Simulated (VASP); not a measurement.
# MnAs (P6_3/mmc) in VASP: further runs, part 2 of 2

VASP 6.6.1. Earlier steps stand in the parts before.

## (3) Relaxation of shape and atoms at fixed volume, PBE, collinear spin (16.88 Å³/atom)

This run uses another cell than the first one, of 16.88 Å³/atom.

INCAR reads:

```
SYSTEM = MnAs
PREC     = Accurate       ! precision mode
ENCUT    = 500            ! plane-wave cutoff, eV
EDIFF    = 1E-7           ! SCF threshold, eV
ISMEAR   = 0              ! smearing method
SIGMA    = 0.1            ! smearing width, eV
LREAL    = .False.        ! projectors in reciprocal space
LASPH    = .True.         ! aspherical terms in the spheres
NELM     = 200            ! most SCF steps
ALGO     = Normal         ! electronic algorithm
ISIF     = 4              ! what is computed and relaxed
LWAVE    = .False.        ! write WAVECAR
LCHARG   = .False.        ! write CHGCAR
ISPIN    = 2              ! spin polarisation
MAGMOM   = 3.14 3.14 -0.12 -0.12 ! initial moments
LORBIT   = 11             ! projections on sites
LMAXMIX  = 4              ! l up to which the mixer works
GGA      = PE             ! functional
IBRION   = 2              ! ionic algorithm
NSW      = 50             ! ionic steps
EDIFFG   = -0.01          ! ionic threshold
GGA_COMPAT= .False.      
NELMIN   = 4
```

KPOINTS reads:

```
Automatic mesh
0
Gamma
  12 12 8
  0 0 0
```

POSCAR reads:

```
MnAs
1.0
    3.7336814962      0.0000000000      0.0000000000
   -1.8668407481      3.2334630253      0.0000000000
    0.0000000000      0.0000000000      5.5925605624
Mn As
2 2
Direct
    0.0000000000      0.0000000000      0.0000000000
    0.0000000000      0.0000000000      0.5000000000
    0.3333333333      0.6666666667      0.2500000000
    0.6666666667      0.3333333333      0.7500000000
```

Potentials or basis: VASP PAW PBE potentials, release 64 (Mn_pv, As).

Command:

```console
> cat potpaw_PBE.64/Mn_pv/POTCAR potpaw_PBE.64/As/POTCAR > POTCAR
> mpirun -np 1 vasp_std > vasp.out
```

OUTCAR:

```text
SYSTEM = MnAs
   PREC = Accurate
   ENCUT = 500
   EDIFF = 1E-7
   ISMEAR = 0
   LREAL = .False.
   LASPH = .True.
   NELM = 200
   ISIF = 4
   ISPIN = 2
   LORBIT = 11
   GGA = PE
   IBRION = 2
   NSW = 50
   EDIFFG = -0.01
   NELMIN = 4

 ion  position               nearest neighbor table
   1  0.000  0.000  0.000-   3 2.57   4 2.57   3 2.57   4 2.57   4 2.57   3 2.57   2 2.80   2 2.80

   2  0.000  0.000  0.500-   3 2.57   4 2.57   3 2.57   4 2.57   4 2.57   3 2.57   1 2.80   1 2.80

   3  0.333  0.667  0.250-   1 2.57   2 2.57   1 2.57   2 2.57   1 2.57   2 2.57
   4  0.667  0.333  0.750-   1 2.57   2 2.57   1 2.57   2 2.57   1 2.57   2 2.57

  LATTYP: Found a hexagonal cell.
 ALAT       =     3.7336814962
 C/A-ratio  =     1.4978676055

  Lattice vectors:

 A1 = (   3.7336814962,   0.0000000000,   0.0000000000)
 A2 = (  -1.8668407481,   3.2334630253,   0.0000000000)
 A3 = (   0.0000000000,   0.0000000000,   5.5925605624)

Analysis of symmetry for initial positions (statically):
=====================================================================
 Subroutine PRICEL returns:
 Original cell was already a primitive cell.

 Routine SETGRP: Setting up the symmetry group for a
 hexagonal supercell.

 Subroutine GETGRP returns: Found 24 space group operations
 (whereof 12 operations were pure point group operations)
 out of a pool of 24 trial point group operations.

The static configuration has the point symmetry D_3d.
 The point group associated with its full space group is D_6h.

Analysis of symmetry for dynamics (positions and initial velocities):
=====================================================================
 Subroutine PRICEL returns:
 Original cell was already a primitive cell.

 Routine SETGRP: Setting up the symmetry group for a
 hexagonal supercell.

 Subroutine GETGRP returns: Found 24 space group operations
 (whereof 12 operations were pure point group operations)
 out of a pool of 24 trial point group operations.

The dynamic configuration has the point symmetry D_3d.
 The point group associated with its full space group is D_6h.

Analysis of structural, dynamic, and magnetic symmetry:
=====================================================================
 Subroutine PRICEL returns:
 Original cell was already a primitive cell.

 Routine SETGRP: Setting up the symmetry group for a
 hexagonal supercell.

 Subroutine GETGRP returns: Found 24 space group operations
 (whereof 12 operations were pure point group operations)
 out of a pool of 24 trial point group operations.

The overall configuration has the point symmetry D_3d.
 The point group associated with its full space group is D_6h.

 Subroutine INISYM returns: Found 24 space group operations
 (whereof 12 operations are pure point group operations),
 and found     1 'primitive' translations

----------------------------------------------------------------------------------------

                                     Primitive cell

  volume of cell :      67.5174

  direct lattice vectors                    reciprocal lattice vectors
     3.733681496  0.000000000  0.000000000     0.267832165  0.154632973  0.000000000
    -1.866840748  3.233463025  0.000000000     0.000000000  0.309265946  0.000000000
     0.000000000  0.000000000  5.592560562     0.000000000  0.000000000  0.178808971

  length of vectors
     3.733681496  3.733681496  5.592560562     0.309265946  0.309265946  0.178808971

  position of ions in fractional coordinates (direct lattice)
[... 75 lines left out ...]
   ISTART =      0    job   : 0-new  1-cont  2-samecut
   ICHARG =      2    charge: 1-file 2-atom 10-const
   ISPIN  =      2    spin polarized calculation?
   LNONCOLLINEAR =      F non collinear calculations
   LSORBIT =      F    spin-orbit coupling
   LASPH  =      T    aspherical Exc in radial PAW
   ENCUT  =  500.0 eV  36.75 Ry    6.06 a.u.   6.81  6.81 10.20*2*pi/ulx,y,z
   NELM   =    200;   NELMIN=  4; NELMDL= -5     # of ELM steps
   EDIFF  = 0.1E-06   stopping-criterion for ELM
   LREAL  =      F    real-space projection
   EDIFFG = -.1E-01   stopping-criterion for IOM
   NSW    =     50    number of steps for IOM
   IBRION =      2    ionic relax: 0-MD 1-quasi-New 2-CG
   NFREE  =      1    steps in history (QN), initial steepest desc. (CG)
   ISIF   =      4    stress and relaxation
   ISYM   =      2    0-nonsym 1-usesym 2-fastsym
   POTIM  = 0.5000    time-step for ionic-motion
   TEBEG  =    0.0;   TEEND  =   0.0 temperature during run
   PSTRESS=    0.0 pullay stress
   NELECT =      36.0000    total number of electrons
   NUPDOWN=      -1.0000    fix difference up-down
   EMIN   =  10.00;   EMAX   =-10.00  energy-range for DOS
   EFERMI =   0.00;   METHOD = LEGACY
   ISMEAR =     0;   SIGMA  =   0.10  broadening in eV -4-tet -1-fermi 0-gaus
   EFERMI_NEDOS =   21; number of points for ismear=-14 and -15
   IALGO  =     38    algorithm
   IMIX   =      4    mixing-type and parameters
     AMIX     =   0.40;   BMIX     =  1.00
     AMIX_MAG =   1.60;   BMIX_MAG =  1.00
  volume/ion in A,a.u.               =      16.88       113.91
  Fermi-wavevector in a.u.,A,eV,Ry     =   1.327508  2.508626 23.977229  1.762277
  Thomas-Fermi vector in A             =   2.456815
   LORBIT       =     11    0 simple, 1 ext, 2 COOP (PROOUT), +10 PAW based schemes
   GGA     = PE    functional components
   LHFCALC =     F    Hartree Fock is set to
   AEXX    =    0.0000 exact exchange contribution
   IVDW    =     0    specifies the selected vdW correction
   LEPSILON=     F    determine dielectric tensor
   LRPA    =     F    only Hartree local field effects (RPA)
 conjugate gradient relaxation of ions
 spin polarized calculation
 Gauss-broadening in eV      SIGMA  =   0.10
  energy-cutoff  :      500.00
  volume of cell :       67.52
 maximum number of plane-waves:      1734
 NGX is ok and might be reduce to    28

--------------------------------------- Ionic step        1  -------------------------------------------

 number of electron      35.9999999 magnetization       6.2199488

 Free energy of the ion-electron system (eV)
  ---------------------------------------------------
  ext. energy  EPLUGINS =         0.00000000
  ---------------------------------------------------
  free energy    TOTEN  =       -28.24476308 eV

  energy without entropy =      -28.23155080  energy(sigma->0) =      -28.23815694

------------------------ aborting loop because EDIFF is reached ----------------------------------------

  FORCE on cell =-STRESS in cart. coord.  units (eV):
  Direction    XX          YY          ZZ          XY          YZ          ZX
  --------------------------------------------------------------------------------------
  -------------------------------------------------------------------------------------
  Total       -1.2301909     -1.2301909     -1.4586995      0.0000000     -0.0000000      0.0000000
  in kB      -29.1922262    -29.1922262    -34.6146993      0.0000000     -0.0000000      0.0000000
  external PRESSURE =     -30.9997172 kB  Pullay stress =       0.0000000 kB
[... 63 lines left out ...]
--------------------------------------- Ionic step        3  -------------------------------------------

 number of electron      35.9999998 magnetization       6.2271903

 Free energy of the ion-electron system (eV)
  ---------------------------------------------------
  ext. energy  EPLUGINS =         0.00000000
  ---------------------------------------------------
  free energy    TOTEN  =       -28.24526684 eV

  energy without entropy =      -28.23223182  energy(sigma->0) =      -28.23874933

 E-fermi :   6.8529     XC(G=0): -11.1864

 val. band max:        6.8511937048   @ k =   0.3333   0.0833   0.5000
 cond. band min:       6.8544011158   @ k =   0.2500   0.0000   0.2500
 fundamental gap:      0.0032074110
 Fermi energy:         6.8529120223

 spin component 1

 k-point     1 :       0.0000    0.0000    0.0000
  band No.  band energies     occupation
      1     -43.0827      1.00000
      2     -43.0827      1.00000
      3     -43.0708      1.00000
      4     -43.0708      1.00000
      5     -42.8670      1.00000
      6     -42.7459      1.00000
[... 661 lines left out ...]
     24       9.6601      0.00000
     25      11.4128      0.00000

 [... further k-points ...]

 spin component 2

 k-point     1 :       0.0000    0.0000    0.0000
  band No.  band energies     occupation
      1     -39.6591      1.00000
      2     -39.6590      1.00000
      3     -39.6575      1.00000
      4     -39.6447      1.00000
      5     -39.6447      1.00000
      6     -39.5165      1.00000
[... 694 lines left out ...]
  FREE ENERGIE OF THE ION-ELECTRON SYSTEM (eV)
  ---------------------------------------------------
  free  energy   TOTEN  =       -28.2452668371 eV

  energy  without entropy=      -28.2322318233  energy(sigma->0) =      -28.23874933

 reached required accuracy - stopping structural energy minimisation

 total charge

# of ion       s       p       d       tot
------------------------------------------
    1        0.284   6.244   5.061  11.589
    2        0.284   6.244   5.061  11.589
    3        1.226   1.508   0.050   2.784
    4        1.226   1.508   0.050   2.784
--------------------------------------------------
tot          3.020  15.504  10.223  28.746

 magnetization (x)

# of ion       s       p       d       tot
------------------------------------------
    1        0.036   0.025   3.114   3.175
    2        0.036   0.025   3.114   3.175
    3        0.009  -0.143   0.008  -0.126
    4        0.009  -0.143   0.008  -0.126
--------------------------------------------------
tot          0.090  -0.237   6.245   6.099
```

Wall time 14 min (1 thread of Oxide Virtual Turin-like, shared host); peak memory 0.33 GiB.

What came out:

```yaml
Free_energy: -28.2453 eV
Energy_gained_by_relaxing: 0.1 meV/atom
Ionic_steps: 3
Pressure_after_relaxing: -3.0 GPa
Net_moment: 6.23 μB per cell
Site_moments: Mn +3.17; As -0.13 μB
Valence_electrons_inside_the_program's_atomic_spheres: Mn 11.59; As 2.78
```

Step by step:
| step | energy change (eV) | largest force (eV/Å) | pressure (GPa) | volume (Å³) |
| --- | --- | --- | --- | --- |
| 1 | 0.0000 | 0.0000 | -3.10 | 67.52 |
| 2 | -0.0003 | 0.0000 | -3.07 | 67.52 |
| 3 | -0.0005 | 0.0000 | -3.04 | 67.52 |

Final structure:
```
Mn As
1.0
     3.74153    0.00000    0.00000
    -1.87076    3.24026    0.00000
     0.00000    0.00000    5.56913
Mn As
2 2
Direct
  0.00000 0.00000 0.00000
  0.00000 0.00000 0.50000
  0.33333 0.66667 0.25000
  0.66667 0.33333 0.75000
```
